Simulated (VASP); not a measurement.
Crystal: Cr.

```
Cr
1.0
     4.25273    0.00000    0.00000
    -2.12637    3.68297    0.00000
     0.00000    0.00000    2.26295
Cr
3
Direct
  0.00000 0.00000 0.00000
  0.33333 0.66667 0.50000
  0.66667 0.33333 0.50000
```

```yaml
Program: VASP 6.6.1
Task: relaxation of cell and atoms
Functional: PBE
Potentials_or_basis: VASP PAW PBE potentials, release 64 (Cr_pv)
Cutoff: 600 eV
k_mesh: 12 × 12 × 18
Occupations: gaussian, width 0.1 eV
Spin: no spin polarisation
```

At the start: pressure 0.4 GPa; volume 11.81 Å³/atom.

Q: Where does the relaxation end?

A: Over 5 steps the energy falls by 2.2 meV/atom and the volume is 11.82 Å³/atom (+0.1 %); space group P6/mmm (No. 191, to 0.05 Å).

The path:
```
step  energy change (eV)  largest force (eV/Å)  pressure (GPa)  volume (Å³)
   1              0.0000                0.0000            0.38        35.44
   2             -0.0056                0.0000           -0.79        35.58
   3             -0.0064                0.0000           -0.55        35.54
   4             -0.0063                0.0000            0.73        35.35
   5             -0.0066                0.0000            0.01        35.47
```

Final structure:
```yaml
crystal:
  lattice:
    - [4.23177, 0.00000, 0.00000]
    - [-2.11588, 3.66482, 0.00000]
    - [0.00000, 0.00000, 2.28683]
  atoms:
    - { symbol: Cr, position: [0.00000, 0.00000, 0.00000] }
    - { symbol: Cr, position: [0.33333, 0.66667, 0.50000] }
    - { symbol: Cr, position: [0.66667, 0.33333, 0.50000] }
```

Caveat: the run has no spin polarisation.

Cost: the PBE cell relaxation behind this (3 atoms in its input) took 5.3 min of wall time on one MPI rank of Intel Xeon Platinum 8488C (Sapphire Rapids). The command was `mpirun -np 1 vasp_std > vasp.out`. The host was shared with other jobs.
